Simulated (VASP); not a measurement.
A run of VASP 6.6.1 is set up as follows.

Contents of INCAR:

```
SYSTEM = Al4B3Sb
PREC = Accurate ; ENCUT = 500
EDIFF = 1E-6 ; ISMEAR = 0
SIGMA = 0.2 ; LREAL = .False.
LASPH = .True. ; NELM = 120
ALGO = Normal ; ISIF = 2
LWAVE = .False. ; LCHARG = .True.
GGA = PE ; LELF = .True.
LVHAR = .True. ; NBANDS = 23
GGA_COMPAT = .False.
```

Contents of KPOINTS:

```
Automatic mesh
0
Gamma
  4 4 4
  0 0 0
```

The input POSCAR:

```
Al4B3Sb
1.0
    5.2209264252      0.0000000000      0.0000000000
    0.0000000000      5.2209264252      0.0000000000
    0.0000000000      0.0000000000      5.2209264252
Al B Sb
4 3 1
Direct
    0.6975056095      0.6975056095      0.3024943905
    0.3024943905      0.3024943905      0.3024943905
    0.6975056095      0.3024943905      0.6975056095
    0.3024943905      0.6975056095      0.6975056095
    0.5000000000      0.0000000000      0.5000000000
    0.0000000000      0.5000000000      0.5000000000
    0.5000000000      0.5000000000      0.0000000000
    0.0000000000      0.0000000000      0.0000000000
```

Potentials or basis: VASP PAW PBE potentials, release 64 (Al, B, Sb).

Launch:

```console
$ cat potpaw_PBE.64/Al/POTCAR potpaw_PBE.64/B/POTCAR potpaw_PBE.64/Sb/POTCAR > POTCAR
$ mpirun -np 1 vasp_std > vasp.out
```

(1) Predict the largest force.

(2) Predict the band gap on the k mesh.

## Answers

(1) 0.013 eV/Å.

(2) zero (bands 13 and 14 overlap by 1.59 eV).

Caveat: spin-orbit coupling is left out, which moves the levels of the heavy elements.

The PBE single point behind this (8 atoms in its input) took 35 s of wall time on one MPI rank of Intel Xeon 8481C. The host was shared with other jobs, which can slow a run.
